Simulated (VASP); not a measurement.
Wanted: the native input for a VASP 6.6.1 run.

- Task: single point
- Functional: PBE
- Potentials or basis: VASP PAW PBE potentials, release 64 (Be, Se, S)
- Cutoff: 600 eV
- k mesh: 3 × 3 × 3
- Occupations: gaussian, width 0.15 eV
- Spin: no spin polarisation
- Dipole correction: no
- Further INCAR settings: ALGO = Normal; EDIFF = 1e-06; NBANDS = 21

The structure of Be3Se2S lies in POSCAR:

```
Be3Se2S
1.0
    5.3358575243      0.0000000000      0.0000000000
   -2.6679287622      4.6209881670      0.0000000000
    0.0000000000      0.0000000000      5.1370963782
Be Se S
3 2 1
Direct
    0.1995396957      0.8004603043      0.3668911011
    0.1995396957      0.3990793914      0.3668911011
    0.6009206086      0.8004603043      0.3668911011
    0.6666666667      0.3333333333      0.1097559500
    0.6666666667      0.3333333333      0.6074635701
    0.0000000000      0.0000000000      0.4943269664
```

The cell was generated, and may not be a known phase.

These files were run (other wordings do the same):

INCAR

```
ALGO     = Normal         # electronic algorithm
EDIFF    = 1E-6           # SCF threshold, eV
ENCUT    = 600            # plane-wave cutoff, eV
GGA      = PE             # functional
GGA_COMPAT= F            
ISIF     = 2              # what is computed and relaxed
ISMEAR   = 0              # smearing method
LASPH    = T              # aspherical terms in the spheres
LCHARG   = F              # write CHGCAR
LREAL    = F              # projectors in reciprocal space
LWAVE    = F              # write WAVECAR
NBANDS   = 21             # bands
NELM     = 120            # most SCF steps
PREC     = Accurate       # precision mode
SIGMA    = 0.15           # smearing width, eV
```

KPOINTS

```
k-points
0
Gamma
  3 3 3
```

Potentials or basis: VASP PAW PBE potentials, release 64 (Be, Se, S).

Command:

```bash
$ cat potpaw_PBE.64/Be/POTCAR potpaw_PBE.64/Se/POTCAR potpaw_PBE.64/S/POTCAR > POTCAR
$ mpirun -np 1 vasp_std > vasp.out
```

It gave:

- Pressure: 0.1 GPa
- Largest force: 0.049 eV/Å
- Band gap on the k mesh: 1.41 eV (least direct gap 1.72 eV)

Caveat: the k points lie up to 0.45 Å⁻¹ apart.

It used 39 s of CPU time on 1 thread of Intel Xeon 8481C, on a shared host.
